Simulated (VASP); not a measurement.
# SiB in VASP: notebook

SiB is run at these levels: PBE; tasks: relaxation of cell and atoms, single point.

Everything below comes from runs of VASP 6.6.1. Logs are shortened: lines on timing, memory, paths and dates and some standing lists are left out, and cuts for length are marked.

### 1 The cell of the first run

It takes space group P4/mmm (No. 123, tetragonal). The conventional cell has a = 2.793 Å, b = 2.793 Å, c = 3.147 Å, α = 90.00°, β = 90.00°, γ = 90.00°. Within 2.1 Å of Si (site symmetry 4/mmm) lie 2 B at 1.57 Å. B (site symmetry 4/mmm) has 2 Si at 1.57 Å within 2.1 Å.

The cell was generated, and may not be a known phase.

### 2 Relaxation of cell and atoms, PBE

INCAR reads:

```
ALGO     = Normal         # electronic algorithm
EDIFF    = 1E-7           # SCF threshold, eV
EDIFFG   = -0.08          # ionic threshold
ENCUT    = 500            # plane-wave cutoff, eV
GGA      = PE             # functional
GGA_COMPAT= F            
IBRION   = 2              # ionic algorithm
ISIF     = 3              # what is computed and relaxed
ISMEAR   = 0              # smearing method
LASPH    = T              # aspherical terms in the spheres
LCHARG   = F              # write CHGCAR
LREAL    = F              # projectors in reciprocal space
LWAVE    = F              # write WAVECAR
NELM     = 120            # most SCF steps
NELMIN   = 4            
NSW      = 36             # ionic steps
PREC     = Accurate       # precision mode
SIGMA    = 0.2            # smearing width, eV
```

KPOINTS reads:

```
k-points
0
Gamma
  7 7 6
```

POSCAR reads:

```
SiB
1.0
    2.7926791200      0.0000000000      0.0000000000
    0.0000000000      2.7926791200      0.0000000000
    0.0000000000      0.0000000000      3.1471157300
Si B
1 1
Direct
    0.5000000000      0.5000000000      0.0000000000
    0.5000000000      0.5000000000      0.5000000000
```

Potentials or basis: VASP PAW PBE potentials, release 64 (Si, B).

The run is started by

```console
$ cat potpaw_PBE.64/Si/POTCAR potpaw_PBE.64/B/POTCAR > POTCAR
$ mpirun -np 1 vasp_std > vasp.out
```

OUTCAR:

```text
EDIFF = 1E-7
   EDIFFG = -0.08
   ENCUT = 500
   GGA = PE
   IBRION = 2
   ISIF = 3
   ISMEAR = 0
   LASPH = T
   LREAL = F
   NELM = 120
   NELMIN = 4
   NSW = 36
   PREC = Accurate

 ion  position               nearest neighbor table
   1  0.500  0.500  0.000-   2 1.57   2 1.57
   2  0.500  0.500  0.500-   1 1.57   1 1.57

  LATTYP: Found a simple tetragonal cell.
 ALAT       =     2.7926791200
 C/A-ratio  =     1.1269163390

  Lattice vectors:

 A1 = (   2.7926791200,   0.0000000000,   0.0000000000)
 A2 = (   0.0000000000,   2.7926791200,   0.0000000000)
 A3 = (   0.0000000000,   0.0000000000,   3.1471157300)

Analysis of symmetry for initial positions (statically):
=====================================================================
 Subroutine PRICEL returns:
 Original cell was already a primitive cell.

 Routine SETGRP: Setting up the symmetry group for a
 simple tetragonal supercell.

 Subroutine GETGRP returns: Found 16 space group operations
 (whereof 16 operations were pure point group operations)
 out of a pool of 16 trial point group operations.

The static configuration has the point symmetry D_4h.

Analysis of symmetry for dynamics (positions and initial velocities):
=====================================================================
 Subroutine PRICEL returns:
 Original cell was already a primitive cell.

 Routine SETGRP: Setting up the symmetry group for a
 simple tetragonal supercell.

 Subroutine GETGRP returns: Found 16 space group operations
 (whereof 16 operations were pure point group operations)
 out of a pool of 16 trial point group operations.

The dynamic configuration has the point symmetry D_4h.

 Subroutine INISYM returns: Found 16 space group operations
 (whereof 16 operations are pure point group operations),
 and found     1 'primitive' translations

----------------------------------------------------------------------------------------

                                     Primitive cell

  volume of cell :      24.5445

  direct lattice vectors                    reciprocal lattice vectors
     2.792679120  0.000000000  0.000000000     0.358079091  0.000000000  0.000000000
     0.000000000  2.792679120  0.000000000     0.000000000  0.358079091  0.000000000
     0.000000000  0.000000000  3.147115730     0.000000000  0.000000000  0.317751264

  length of vectors
     2.792679120  2.792679120  3.147115730     0.358079091  0.358079091  0.317751264

  position of ions in fractional coordinates (direct lattice)
     0.500000000  0.500000000  0.000000000
     0.500000000  0.500000000  0.500000000

  ion indices of the primitive-cell ions
   primitive index   ion index
                 1           1
                 2           2

----------------------------------------------------------------------------------------

 KPOINTS: k-points

Automatic generation of k-mesh.
 Grid dimensions read from file:
 generate k-points for:    7    7    6

 Generating k-lattice:

  Cartesian coordinates                     Fractional coordinates (reciprocal lattice)
     0.051154156  0.000000000  0.000000000     0.142857143  0.000000000  0.000000000
     0.000000000  0.051154156  0.000000000     0.000000000  0.142857143  0.000000000
     0.000000000  0.000000000  0.052958544     0.000000000  0.000000000  0.166666667

  Length of vectors
     0.051154156  0.051154156  0.052958544

  Shift w.r.t. Gamma in fractional coordinates (k-lattice)
     0.000000000  0.000000000  0.000000000

 Subroutine IBZKPT returns following result:
 ===========================================

 Found     40 irreducible k-points:

 Following reciprocal coordinates:
            Coordinates               Weight
  0.000000  0.000000  0.000000      1.000000
  0.142857  0.000000  0.000000      4.000000
  0.285714  0.000000  0.000000      4.000000
  0.428571  0.000000  0.000000      4.000000
  0.142857  0.142857  0.000000      4.000000
  0.285714  0.142857  0.000000      8.000000
[... 16 lines left out ...]
  0.285714  0.000000  0.333333      8.000000
  0.428571  0.000000  0.333333      8.000000
 [... further k-points ...]
   k-points           NKPTS =     40   k-points in BZ     NKDIM =     40   number of bands    NBANDS=      7
   number of dos      NEDOS =    301   number of ions     NIONS =      2
   total plane-waves  NPLWV =   9600
   dimension x,y,z NGX =    20 NGY =   20 NGZ =   24
   dimension x,y,z NGXF=    40 NGYF=   40 NGZF=   48
   ions per type =               1   1
   NGX,Y,Z   is equivalent  to a cutoff of  11.91, 11.91, 12.68 a.u.
   NGXF,Y,Z  is equivalent  to a cutoff of  23.81, 23.81, 25.36 a.u.
 SYSTEM =  unknown system
   PREC   = accura    normal or accurate (medium, high low for compatibility)
   ISTART =      0    job   : 0-new  1-cont  2-samecut
   ICHARG =      2    charge: 1-file 2-atom 10-const
   ISPIN  =      1    spin polarized calculation?
   LNONCOLLINEAR =      F non collinear calculations
   LSORBIT =      F    spin-orbit coupling
   LASPH  =      T    aspherical Exc in radial PAW
   ENCUT  =  500.0 eV  36.75 Ry    6.06 a.u.   5.09  5.09  5.74*2*pi/ulx,y,z
   NELM   =    120;   NELMIN=  4; NELMDL= -5     # of ELM steps
   EDIFF  = 0.1E-06   stopping-criterion for ELM
   LREAL  =      F    real-space projection
   EDIFFG = -.8E-01   stopping-criterion for IOM
   NSW    =     36    number of steps for IOM
   IBRION =      2    ionic relax: 0-MD 1-quasi-New 2-CG
   NFREE  =      1    steps in history (QN), initial steepest desc. (CG)
   ISIF   =      3    stress and relaxation
   ISYM   =      2    0-nonsym 1-usesym 2-fastsym
   POTIM  = 0.5000    time-step for ionic-motion
   TEBEG  =    0.0;   TEEND  =   0.0 temperature during run
   PSTRESS=    0.0 pullay stress
   NELECT =       7.0000    total number of electrons
   NUPDOWN=      -1.0000    fix difference up-down
   EMIN   =  10.00;   EMAX   =-10.00  energy-range for DOS
   EFERMI =   0.00;   METHOD = LEGACY
   ISMEAR =     0;   SIGMA  =   0.20  broadening in eV -4-tet -1-fermi 0-gaus
   EFERMI_NEDOS =   21; number of points for ismear=-14 and -15
   IALGO  =     38    algorithm
   IMIX   =      4    mixing-type and parameters
     AMIX     =   0.40;   BMIX     =  1.00
     AMIX_MAG =   1.60;   BMIX_MAG =  1.00
  volume/ion in A,a.u.               =      12.27        82.82
  Fermi-wavevector in a.u.,A,eV,Ry     =   1.077596  2.036361 15.799260  1.161213
  Thomas-Fermi vector in A             =   2.213512
   LORBIT       =      0    0 simple, 1 ext, 2 COOP (PROOUT), +10 PAW based schemes
   GGA     = PE    functional components
   LHFCALC =     F    Hartree Fock is set to
   AEXX    =    0.0000 exact exchange contribution
   IVDW    =     0    specifies the selected vdW correction
   LEPSILON=     F    determine dielectric tensor
   LRPA    =     F    only Hartree local field effects (RPA)
 conjugate gradient relaxation of ions
 non-spin polarized calculation
 Gauss-broadening in eV      SIGMA  =   0.20
  energy-cutoff  :      500.00
  volume of cell :       24.54
 maximum number of plane-waves:       635
   NGX = 11   NGY = 11   NGZ = 11

--------------------------------------- Ionic step        1  -------------------------------------------

 number of electron       6.9999999 magnetization

 Free energy of the ion-electron system (eV)
  ---------------------------------------------------
  ext. energy  EPLUGINS =         0.00000000
  ---------------------------------------------------
  free energy    TOTEN  =        -6.52041377 eV

  energy without entropy =       -6.50963283  energy(sigma->0) =       -6.51502330

------------------------ aborting loop because EDIFF is reached ----------------------------------------

  FORCE on cell =-STRESS in cart. coord.  units (eV):
  Direction    XX          YY          ZZ          XY          YZ          ZX
  --------------------------------------------------------------------------------------
  -------------------------------------------------------------------------------------
  Total        0.0756907      0.0756907     36.7517501      0.0000000      0.0000000     -0.0000000
  in kB        4.9408096      4.9408096   2399.0197166      0.0000000      0.0000000     -0.0000000
  external PRESSURE =     802.9671119 kB  Pullay stress =       0.0000000 kB
[... 581 lines left out ...]
 k-point    24 :       0.4286    0.0000    0.3333
  band No.  band energies     occupation
      1      -3.8030      2.00000
      2      -1.0825      2.00000
      3       0.7826      2.00000
      4       3.9090      2.00000
      5       9.0582      0.00000
      6       9.7585      0.00000
      7      14.1260      0.00000

 [... further k-points ...]

[... ionic steps 4 to 16 ...]

--------------------------------------- Ionic step       17  -------------------------------------------

 number of electron       7.0000001 magnetization

------------------------ aborting loop because EDIFF is reached ----------------------------------------

  FORCE on cell =-STRESS in cart. coord.  units (eV):
  Direction    XX          YY          ZZ          XY          YZ          ZX
  --------------------------------------------------------------------------------------
  -------------------------------------------------------------------------------------
  Total        0.8458702      0.8458702      1.9036904      0.0000000      0.0000000      0.0000000
  in kB       59.5063262     59.5063262    133.9231779      0.0000000      0.0000000      0.0000000
  external PRESSURE =      84.3119434 kB  Pullay stress =       0.0000000 kB
[... 57 lines left out ...]
  energy  without entropy=       -9.9083570448  energy(sigma->0) =       -9.91216698

--------------------------------------- Ionic step       19  -------------------------------------------

 number of electron       7.0000001 magnetization

 Free energy of the ion-electron system (eV)
  ---------------------------------------------------
  ext. energy  EPLUGINS =         0.00000000
  ---------------------------------------------------
  free energy    TOTEN  =        -9.91820506 eV

  energy without entropy =       -9.91035613  energy(sigma->0) =       -9.91428059

 E-fermi :   7.1973     XC(G=0): -10.9511

 val. band max:        7.1213663700   @ k =   0.0000   0.0000   0.3333
 cond. band min:       7.2043046741   @ k =   0.4286   0.4286   0.5000
 fundamental gap:      0.0829383041
 Fermi energy:         7.1972559620

 k-point     1 :       0.0000    0.0000    0.0000
  band No.  band energies     occupation
      1      -6.4259      2.00000
      2       1.0466      2.00000
      3       2.2340      2.00000
      4      13.4169      0.00000
      5      13.4169      0.00000
      6      15.8683      0.00000
      7      19.8349      0.00000
[... 259 lines left out ...]
  FREE ENERGIE OF THE ION-ELECTRON SYSTEM (eV)
  ---------------------------------------------------
  free  energy   TOTEN  =        -9.9182050637 eV

  energy  without entropy=       -9.9103561261  energy(sigma->0) =       -9.91428059

 reached required accuracy - stopping structural energy minimisation
```

Run time: 59 s. Hardware: 1 thread of Intel Xeon 8481C, shared host; peak memory 0.13 GiB.

Results:

```
Free energy                           : -9.9182 eV
Relaxed volume                        : 12.04 Å³/atom
Relaxed cell                          : a = 2.432 Å, b = 2.432 Å, c = 4.070 Å, α = 90.00°, β = 90.00°, γ = 90.00°
Space group after relaxing (to 0.1 Å) : P4/mmm (No. 123)
Energy gained by relaxing             : 1698.9 meV/atom
Ionic steps                           : 19
Pressure after relaxing               : 0.1 GPa
Band gap on the k mesh                : zero (an odd number of electrons rules out a gap without spin polarisation)
```

Step by step:
```tsv
step	energy change (eV)	largest force (eV/Å)	pressure (GPa)	volume (Å³)
1	0.0000	0.0000	80.30	24.54
2	-0.4438	0.0000	-17.55	46.47
3	-0.8572	0.0000	-19.20	43.49
4	-1.3535	0.0000	-20.72	40.55
5	-2.8220	0.0000	-15.45	32.54
6	-2.8297	0.0000	6.70	28.54
7	-2.9610	0.0000	-10.61	30.97
8	-2.9892	0.0000	-4.61	29.89
9	-2.9911	0.0000	-6.88	30.22
10	-2.9918	0.0000	-6.14	30.10
11	-3.1003	0.0000	-3.23	28.11
12	-3.3072	0.0000	13.15	22.49
13	-3.2911	0.0000	6.58	23.94
14	-3.3125	0.0000	10.57	23.00
15	-3.3418	0.0000	10.58	22.68
16	-3.3460	0.0000	10.81	22.46
17	-3.3649	0.0000	8.43	22.77
18	-3.3956	0.0000	2.06	23.74
19	-3.3978	0.0000	0.14	24.08
```

Final structure:
```
Si B
1.0
     2.43236    0.00000    0.00000
     0.00000    2.43236    0.00000
     0.00000    0.00000    4.06979
Si B
1 1
Direct
  0.50000 0.50000 0.00000
  0.50000 0.50000 0.50000
```

Caveat: a cell axis changed by over 15 % at a fixed basis, so the end point is rough; an odd number of electrons without spin polarisation forces a metal; a magnetic or distorted state may lie lower.

### 3 Single point, PBE

INCAR reads:

```
PREC = Accurate ; ENCUT = 500
EDIFF = 1E-6 ; ISMEAR = 0
SIGMA = 0.2 ; LREAL = F
LASPH = T ; NELM = 120
ALGO = Normal ; ISIF = 2
LWAVE = F ; LCHARG = T
GGA = PE ; LELF = T
LVHAR = T ; NBANDS = 15
GGA_COMPAT = F
```

KPOINTS reads:

```
Automatic mesh
0
Gamma
  6 6 6
```

POSCAR reads:

```
SiB
1.0
    0.0000000000      3.0360340998      3.0349473971
    2.3773721461      0.0000000000      3.0349473971
    2.3773721461      3.0360340998      0.0000000000
Si B
2 2
Direct
    0.7507834978      0.2492165022      0.7507834978
    0.2492165022      0.7507834978      0.2492165022
    0.7492884794      0.7492884794      0.2507115206
    0.2507115206      0.2507115206      0.7492884794
```

Potentials or basis: VASP PAW PBE potentials, release 64 (Si, B).

The run is started by

```console
$ cat potpaw_PBE.64/Si/POTCAR potpaw_PBE.64/B/POTCAR > POTCAR
$ mpirun -np 1 vasp_std > vasp.out
```

OUTCAR:

```text
PREC = Accurate
   ENCUT = 500
   EDIFF = 1E-6
   ISMEAR = 0
   LREAL = F
   LASPH = T
   NELM = 120
   ISIF = 2
   GGA = PE

 ion  position               nearest neighbor table
   1  0.751  0.249  0.751-   3 2.15   4 2.15   3 2.15   4 2.15   2 2.38   2 2.38   2 3.03   2 3.03
                             2 3.03   2 3.05
   2  0.249  0.751  0.249-   3 2.15   4 2.15   3 2.15   4 2.15   1 2.38   1 2.38   1 3.03   1 3.03
                             1 3.03   1 3.05
   3  0.749  0.749  0.251-   1 2.15   2 2.15   1 2.15   2 2.15
   4  0.251  0.251  0.749-   1 2.15   2 2.15   1 2.15   2 2.15
[... 635 lines left out ...]
  --------------------------------------------------------------------------------------
  -------------------------------------------------------------------------------------
  Total       -0.0226162     -0.0261860     -0.0051540      0.0000000      0.0000000      0.0000000
  in kB       -0.8270752     -0.9576237     -0.1884823      0.0000000      0.0000000      0.0000000
  external PRESSURE =      -0.6577271 kB  Pullay stress =       0.0000000 kB

 VOLUME and BASIS-vectors are now :
 -----------------------------------------------------------------------------
  energy-cutoff  :      500.00
  volume of cell :       43.81
      direct lattice vectors                 reciprocal lattice vectors
     0.000000000  3.036034100  3.034947397    -0.210316252  0.164688532  0.164747501
     2.377372146  0.000000000  3.034947397     0.210316252 -0.164688532  0.164747501
     2.377372146  3.036034100  0.000000000     0.210316252  0.164688532 -0.164747501

 POSITION                                       TOTAL-FORCE (eV/Angst)
 -----------------------------------------------------------------------------------
      2.37737      4.55881      3.03495         0.000000     -0.005619      0.000000
      2.37737      1.51326      3.03495         0.000000      0.005619      0.000000
      2.37737      3.03603      4.54810         0.000000      0.000000      0.018165
      2.37737      3.03603      1.52179         0.000000      0.000000     -0.018165
 -----------------------------------------------------------------------------------
    total drift:                                0.000000      0.000000      0.000000

  FREE ENERGIE OF THE ION-ELECTRON SYSTEM (eV)
  ---------------------------------------------------
  free  energy   TOTEN  =       -20.9449086730 eV

  energy  without entropy=      -20.9283468833  energy(sigma->0) =      -20.93662778
```

OSZICAR:

```text
N       E                     dE             d eps       ncg     rms          rms(c)
DAV:   1     0.128886907982E+02    0.12889E+02   -0.57270E+03  1380   0.781E+02
DAV:   2    -0.201960764675E+02   -0.33085E+02   -0.30145E+02  1822   0.125E+02
DAV:   3    -0.212189828949E+02   -0.10229E+01   -0.10150E+01  1793   0.185E+01
DAV:   4    -0.212239239325E+02   -0.49410E-02   -0.49406E-02  1646   0.161E+00
DAV:   5    -0.212239544973E+02   -0.30565E-04   -0.30564E-04  1863   0.119E-01    0.617E+00
DAV:   6    -0.209703586353E+02    0.25360E+00   -0.38249E-01  1632   0.327E+00    0.344E+00
DAV:   7    -0.209463893571E+02    0.23969E-01   -0.10407E-01  1821   0.169E+00    0.105E+00
DAV:   8    -0.209447587297E+02    0.16306E-02   -0.56913E-03  1625   0.503E-01    0.154E-01
DAV:   9    -0.209449010731E+02   -0.14234E-03   -0.35511E-04  1779   0.131E-01    0.998E-02
DAV:  10    -0.209449086721E+02   -0.75990E-05   -0.16872E-05  1737   0.250E-02    0.275E-02
DAV:  11    -0.209449086730E+02   -0.90972E-09   -0.31478E-06  1751   0.110E-02
   1 F= -.20944909E+02 E0= -.20936628E+02  d E =-.165618E-01
```

Wall time 31 s (1 thread of Intel Xeon 8481C, shared host); peak memory 0.16 GiB.

What came out:

| Property | Result |
| --- | --- |
| Free energy | -20.9449 eV |
| Pressure | -0.1 GPa |
| Largest force | 0.018 eV/Å |
| Band gap on the k mesh | zero (bands 7 and 8 overlap by 2.54 eV) |

Forces in eV/Å, atoms in the order of the input:
```
Si   0.000 -0.006  0.000
Si   0.000  0.006  0.000
B    0.000  0.000  0.018
B    0.000  0.000 -0.018
```

The gap in the log of VASP goes by the Fermi energy; the results here count the filled bands.